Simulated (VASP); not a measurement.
# P (Cmce) in VASP: single point with r2SCAN

Aim: the single point of P with r2SCAN.

Everything below comes from runs of VASP 6.6.1. Logs are shortened: lines on timing, memory, paths and dates and some standing lists are left out, and cuts for length are marked.

## Step 1: The cell of the first run

The structure is orthorhombic, space group Cmce (No. 64). The conventional cell has a = 3.301 Å, b = 11.017 Å, c = 4.557 Å, α = 90.00°, β = 90.00°, γ = 90.00°. Within 2.9 Å of P (site symmetry m) lie 3 P at 2.21 to 2.25 Å.

## Step 2: Single point, r2SCAN

POSCAR reads:

```
P
1.0
    1.6504544290     -5.5086842983      0.0000000000
    1.6504544290      5.5086842983      0.0000000000
    0.0000000000      0.0000000000      4.5573305510
P
4
Direct
    0.9046307548      0.0953692452      0.0885133768
    0.5953692452      0.4046307548      0.5885133768
    0.0953692452      0.9046307548      0.9114866232
    0.4046307548      0.5953692452      0.4114866232
```

INCAR.step1 reads:

```
SYSTEM = P
PREC     = Accurate       ! precision mode
ENCUT    = 520            ! plane-wave cutoff, eV
ISMEAR   = 0              ! smearing method
SIGMA    = 0.01           ! smearing width, eV
LREAL    = .False.        ! projectors in reciprocal space
LASPH    = .True.         ! aspherical terms in the spheres
NELM     = 100            ! most SCF steps
NBANDS   = 18             ! bands
GGA      = PE             ! functional
ALGO     = Normal         ! electronic algorithm
EDIFF    = 1E-4           ! SCF threshold, eV
LWAVE    = .True.         ! write WAVECAR
LCHARG   = .False.        ! write CHGCAR
```

INCAR.step2 reads:

```
SYSTEM = P
PREC     = Accurate       ! precision mode
ENCUT    = 520            ! plane-wave cutoff, eV
EDIFF    = 1E-6           ! SCF threshold, eV
ISMEAR   = 0              ! smearing method
SIGMA    = 0.01           ! smearing width, eV
LREAL    = .False.        ! projectors in reciprocal space
LASPH    = .True.         ! aspherical terms in the spheres
NELM     = 100            ! most SCF steps
ALGO     = Normal         ! electronic algorithm
ISIF     = 2              ! what is computed and relaxed
LWAVE    = .False.        ! write WAVECAR
LCHARG   = .True.         ! write CHGCAR
METAGGA  = R2SCAN         ! meta-GGA
LMIXTAU  = .True.       
LELF     = .True.         ! ELF
LVHAR    = .True.       
NBANDS   = 18             ! bands
ISTART   = 1
```

KPOINTS reads:

```
regular mesh
0
Gamma
  8 8 6
  0 0 0
```

Potentials or basis: VASP PAW PBE potentials, release 64 (P).

Launch:

```sh
$ cat potpaw_PBE.64/P/POTCAR > POTCAR
$ cp INCAR.step1 INCAR
$ mpirun -np 1 vasp_std > vasp.out
$ cp INCAR.step2 INCAR
$ mpirun -np 1 vasp_std > vasp.out
```

OUTCAR:

```text
SYSTEM = P
   PREC = Accurate
   ENCUT = 520
   EDIFF = 1E-6
   ISMEAR = 0
   LREAL = .False.
   LASPH = .True.
   NELM = 100
   ISIF = 2
   METAGGA = R2SCAN
   ISTART = 1

 ion  position               nearest neighbor table
   1  0.905  0.095  0.089-   4 2.21   4 2.21   3 2.25
   2  0.595  0.405  0.589-   3 2.21   3 2.21   4 2.25
   3  0.095  0.905  0.911-   2 2.21   2 2.21   1 2.25
   4  0.405  0.595  0.411-   1 2.21   1 2.21   2 2.25

  LATTYP: Found a base centered orthorhombic cell.
 ALAT       =     3.3009088580
 B/A-ratio  =     3.3376773097
 C/A-ratio  =     1.3806290167

  Lattice vectors:

 A1 = (   1.6504544290,  -5.5086842983,   0.0000000000)
 A2 = (   1.6504544290,   5.5086842983,   0.0000000000)
 A3 = (   0.0000000000,   0.0000000000,   4.5573305510)

Analysis of symmetry for initial positions (statically):
=====================================================================
 Subroutine PRICEL returns:
 Original cell was already a primitive cell.

 Routine SETGRP: Setting up the symmetry group for a
 base centered orthorhombic supercell.

 Subroutine GETGRP returns: Found  8 space group operations
 (whereof  4 operations were pure point group operations)
 out of a pool of  8 trial point group operations.

The static configuration has the point symmetry C_2h.
 The point group associated with its full space group is D_2h.

Analysis of symmetry for dynamics (positions and initial velocities):
=====================================================================
 Subroutine PRICEL returns:
 Original cell was already a primitive cell.

 Routine SETGRP: Setting up the symmetry group for a
 base centered orthorhombic supercell.

 Subroutine GETGRP returns: Found  8 space group operations
 (whereof  4 operations were pure point group operations)
 out of a pool of  8 trial point group operations.

The dynamic configuration has the point symmetry C_2h.
 The point group associated with its full space group is D_2h.

 Subroutine INISYM returns: Found  8 space group operations
 (whereof  4 operations are pure point group operations),
 and found     1 'primitive' translations

----------------------------------------------------------------------------------------

                                     Primitive cell

  volume of cell :      82.8690

  direct lattice vectors                    reciprocal lattice vectors
     1.650454429 -5.508684298  0.000000000     0.302946868 -0.090765775  0.000000000
     1.650454429  5.508684298  0.000000000     0.302946868  0.090765775  0.000000000
     0.000000000  0.000000000  4.557330551     0.000000000  0.000000000  0.219426699

  length of vectors
     5.750617577  5.750617577  4.557330551     0.316251847  0.316251847  0.219426699

  position of ions in fractional coordinates (direct lattice)
     0.904630755  0.095369245  0.088513377
     0.595369245  0.404630755  0.588513377
     0.095369245  0.904630755  0.911486623
     0.404630755  0.595369245  0.411486623

  ion indices of the primitive-cell ions
   primitive index   ion index
                 1           1
                 2           2
                 3           3
                 4           4

----------------------------------------------------------------------------------------

 KPOINTS: regular mesh

Automatic generation of k-mesh.
 Grid dimensions read from file:
 generate k-points for:    8    8    6

 Generating k-lattice:

  Cartesian coordinates                     Fractional coordinates (reciprocal lattice)
     0.037868358 -0.011345722  0.000000000     0.125000000  0.000000000  0.000000000
     0.037868358  0.011345722  0.000000000     0.000000000  0.125000000  0.000000000
     0.000000000  0.000000000  0.036571117     0.000000000  0.000000000  0.166666667

  Length of vectors
     0.039531481  0.039531481  0.036571117

  Shift w.r.t. Gamma in fractional coordinates (k-lattice)
     0.000000000  0.000000000  0.000000000

 Subroutine IBZKPT returns following result:
 ===========================================

 Found     84 irreducible k-points:

 Following reciprocal coordinates:
            Coordinates               Weight
  0.000000  0.000000  0.000000      1.000000
  0.125000  0.000000  0.000000      4.000000
  0.250000  0.000000  0.000000      4.000000
  0.375000 -0.000000  0.000000      4.000000
  0.500000  0.000000  0.000000      2.000000
  0.125000  0.125000  0.000000      2.000000
[... 16 lines left out ...]
  0.125000  0.000000  0.166667      8.000000
  0.250000  0.000000  0.166667      8.000000
 [... further k-points ...]
   k-points           NKPTS =     84   k-points in BZ     NKDIM =     84   number of bands    NBANDS=     18
   number of dos      NEDOS =    301   number of ions     NIONS =      4
   total plane-waves  NPLWV =  82944
   dimension x,y,z NGX =    48 NGY =   48 NGZ =   36
   dimension x,y,z NGXF=    96 NGYF=   96 NGZF=   72
   ions per type =               4
   NGX,Y,Z   is equivalent  to a cutoff of  13.88, 13.88, 13.13 a.u.
   NGXF,Y,Z  is equivalent  to a cutoff of  27.75, 27.75, 26.26 a.u.
 SYSTEM =  P
   PREC   = accura    normal or accurate (medium, high low for compatibility)
   ISTART =      1    job   : 0-new  1-cont  2-samecut
   ICHARG =      0    charge: 1-file 2-atom 10-const
   ISPIN  =      1    spin polarized calculation?
   LNONCOLLINEAR =      F non collinear calculations
   LSORBIT =      F    spin-orbit coupling
   LASPH  =      T    aspherical Exc in radial PAW
   ENCUT  =  520.0 eV  38.22 Ry    6.18 a.u.  10.69 10.69  8.47*2*pi/ulx,y,z
   NELM   =    100;   NELMIN=  2; NELMDL=  0     # of ELM steps
   EDIFF  = 0.1E-05   stopping-criterion for ELM
   LREAL  =      F    real-space projection
   EDIFFG = 0.1E-04   stopping-criterion for IOM
   NSW    =      0    number of steps for IOM
   IBRION =     -1    ionic relax: 0-MD 1-quasi-New 2-CG
   NFREE  =      0    steps in history (QN), initial steepest desc. (CG)
   ISIF   =      2    stress and relaxation
   ISYM   =      2    0-nonsym 1-usesym 2-fastsym
   POTIM  = 0.5000    time-step for ionic-motion
   TEBEG  =    0.0;   TEEND  =   0.0 temperature during run
   PSTRESS=    0.0 pullay stress
   NELECT =      20.0000    total number of electrons
   NUPDOWN=      -1.0000    fix difference up-down
   EMIN   =  10.00;   EMAX   =-10.00  energy-range for DOS
   EFERMI =   0.00;   METHOD = LEGACY
   ISMEAR =     0;   SIGMA  =   0.01  broadening in eV -4-tet -1-fermi 0-gaus
   EFERMI_NEDOS =   21; number of points for ismear=-14 and -15
   IALGO  =     38    algorithm
   IMIX   =      4    mixing-type and parameters
     AMIX     =   0.40;   BMIX     =  1.00
     AMIX_MAG =   1.60;   BMIX_MAG =  1.00
  volume/ion in A,a.u.               =      20.72       139.81
  Fermi-wavevector in a.u.,A,eV,Ry     =   1.019266  1.926133 14.135134  1.038903
  Thomas-Fermi vector in A             =   2.152770
   LORBIT       =      0    0 simple, 1 ext, 2 COOP (PROOUT), +10 PAW based schemes
   METAGGA = R2SCAN    functional components
   LHFCALC =     F    Hartree Fock is set to
   AEXX    =    0.0000 exact exchange contribution
   IVDW    =     0    specifies the selected vdW correction
   LEPSILON=     F    determine dielectric tensor
   LRPA    =     F    only Hartree local field effects (RPA)
 non-spin polarized calculation
 Gauss-broadening in eV      SIGMA  =   0.01
  energy-cutoff  :      520.00
  volume of cell :       82.87
 maximum number of plane-waves:      2250
 NGX is ok and might be reduce to    48

 number of electron      20.0000001 magnetization

 Free energy of the ion-electron system (eV)
  ---------------------------------------------------
  ext. energy  EPLUGINS =         0.00000000
  ---------------------------------------------------
  free energy    TOTEN  =       -35.92041927 eV

  energy without entropy =      -35.92041927  energy(sigma->0) =      -35.92041927

 E-fermi :   5.7333     XC(G=0):  -9.8010

 val. band max:        5.6258266982   @ k =   0.5000   0.5000   0.0000
 cond. band min:       5.9070780185   @ k =   0.5000   0.5000   0.0000
 fundamental gap:      0.2812513203
 Fermi energy:         5.7333465967

 k-point     1 :       0.0000    0.0000    0.0000
  band No.  band energies     occupation
      1     -10.8800      2.00000
      2      -8.0277      2.00000
      3      -4.5913      2.00000
      4      -1.3781      2.00000
      5       0.5206      2.00000
      6       0.5867      2.00000
[... 10 lines left out ...]
     17      12.9901      0.00000
     18      13.4138      0.00000

 k-point     2 :       0.1250    0.0000    0.0000
  band No.  band energies     occupation
      1     -10.6795      2.00000
      2      -7.8346      2.00000
      3      -4.6851      2.00000
      4      -1.2052      2.00000
      5       0.1325      2.00000
      6       0.4635      2.00000
[... 10 lines left out ...]
     17      11.9273      0.00000
     18      12.9586      0.00000

 k-point     3 :       0.2500    0.0000    0.0000
  band No.  band energies     occupation
      1     -10.0851      2.00000
      2      -7.2562      2.00000
      3      -5.2192      2.00000
      4      -1.4182      2.00000
      5      -0.7298      2.00000
      6      -0.5910      2.00000
[... 10 lines left out ...]
     17      11.5728      0.00000
     18      12.8013      0.00000

 k-point     4 :       0.3750   -0.0000    0.0000
  band No.  band energies     occupation
      1      -9.1214      2.00000
      2      -6.4193      2.00000
      3      -6.2962      2.00000
      4      -3.2994      2.00000
      5      -0.6637      2.00000
      6      -0.1826      2.00000
[... 10 lines left out ...]
     17      12.5472      0.00000
     18      12.7369      0.00000

 k-point     5 :       0.5000    0.0000    0.0000
  band No.  band energies     occupation
      1      -7.8486      2.00000
      2      -7.8486      2.00000
      3      -4.9659      2.00000
      4      -4.9659      2.00000
      5      -0.2048      2.00000
      6      -0.2048      2.00000
[... 10 lines left out ...]
     17      12.4303      0.00000
     18      12.4303      0.00000

 k-point     6 :       0.1250    0.1250    0.0000
  band No.  band energies     occupation
      1     -10.1016      2.00000
      2      -7.2130      2.00000
      3      -5.2183      2.00000
      4      -1.4340      2.00000
      5      -0.7920      2.00000
      6      -0.5944      2.00000
[... 307 lines left out ...]
 k-point    21 :       0.5000    0.5000    0.0000
  band No.  band energies     occupation
      1     -10.7547      2.00000
      2      -8.3274      2.00000
      3      -4.5113      2.00000
      4      -0.7058      2.00000
      5      -0.1107      2.00000
      6      -0.0274      2.00000
[... 10 lines left out ...]
     17      11.6541      0.00000
     18      11.6724      0.00000

 k-point    22 :       0.0000    0.0000    0.1667
  band No.  band energies     occupation
      1     -10.7330      2.00000
      2      -8.2703      2.00000
      3      -4.5565      2.00000
      4      -1.6853      2.00000
      5       0.2164      2.00000
      6       1.1508      2.00000
[... 10 lines left out ...]
     17      13.3224      0.00000
     18      13.6918      0.00000

 k-point    23 :       0.1250    0.0000    0.1667
  band No.  band energies     occupation
      1     -10.5337      2.00000
      2      -8.0817      2.00000
      3      -4.6062      2.00000
      4      -1.5938      2.00000
      5       0.1186      2.00000
      6       0.3009      2.00000
[... 10 lines left out ...]
     17      12.6654      0.00000
     18      13.1485      0.00000

 k-point    24 :       0.2500    0.0000    0.1667
  band No.  band energies     occupation
      1      -9.9436      2.00000
      2      -7.5316      2.00000
      3      -5.0051      2.00000
      4      -1.8873      2.00000
      5      -0.8477      2.00000
      6      -0.4152      2.00000
[... 10 lines left out ...]
     17      11.6132      0.00000
     18      12.8897      0.00000

 [... further k-points ...]

------------------------ aborting loop because EDIFF is reached ----------------------------------------

  FORCE on cell =-STRESS in cart. coord.  units (eV):
  Direction    XX          YY          ZZ          XY          YZ          ZX
  --------------------------------------------------------------------------------------
  -------------------------------------------------------------------------------------
  Total       -0.3509657     -0.2506694     -0.3696572      0.0000000     -0.0000000      0.0000000
  in kB       -6.7855227     -4.8464070     -7.1469011      0.0000000     -0.0000000      0.0000000
  external PRESSURE =      -6.2596103 kB  Pullay stress =       0.0000000 kB

 VOLUME and BASIS-vectors are now :
 -----------------------------------------------------------------------------
  energy-cutoff  :      520.00
  volume of cell :       82.87
      direct lattice vectors                 reciprocal lattice vectors
     1.650454429 -5.508684298  0.000000000     0.302946868 -0.090765775  0.000000000
     1.650454429  5.508684298  0.000000000     0.302946868  0.090765775  0.000000000
     0.000000000  0.000000000  4.557330551     0.000000000  0.000000000  0.219426699

 POSITION                                       TOTAL-FORCE (eV/Angst)
 -----------------------------------------------------------------------------------
      1.65045     -4.45797      0.40338         0.000000     -0.055716      0.080734
      1.65045     -1.05072      2.68205         0.000000      0.055716      0.080734
      1.65045      4.45797      4.15395         0.000000      0.055716     -0.080734
      1.65045      1.05072      1.87528         0.000000     -0.055716     -0.080734
 -----------------------------------------------------------------------------------
    total drift:                               -0.000000      0.000000     -0.000000

  FREE ENERGIE OF THE ION-ELECTRON SYSTEM (eV)
  ---------------------------------------------------
  free  energy   TOTEN  =       -35.9204192676 eV

  energy  without entropy=      -35.9204192676  energy(sigma->0) =      -35.92041927
```

It took 11 min on 1 thread of Intel Xeon (Emerald Rapids), shared host; peak memory 0.33 GiB.

Results:

```yaml
Free_energy: -35.9204 eV
Pressure: -0.6 GPa
Largest_force: 0.098 eV/Å
Band_gap_on_the_k_mesh: 0.28 eV
```

Forces in eV/Å, atoms in the order of the input:
```
P    0.000 -0.056  0.081
P    0.000  0.056  0.081
P    0.000  0.056 -0.081
P    0.000 -0.056 -0.081
```

Stress tensor (GPa, compression positive):
```
-0.68  0.00  0.00
 0.00 -0.48  0.00
 0.00  0.00 -0.71
```

Caveat: the PAW data sets were made with another functional, which shifts forces and pressure a little.
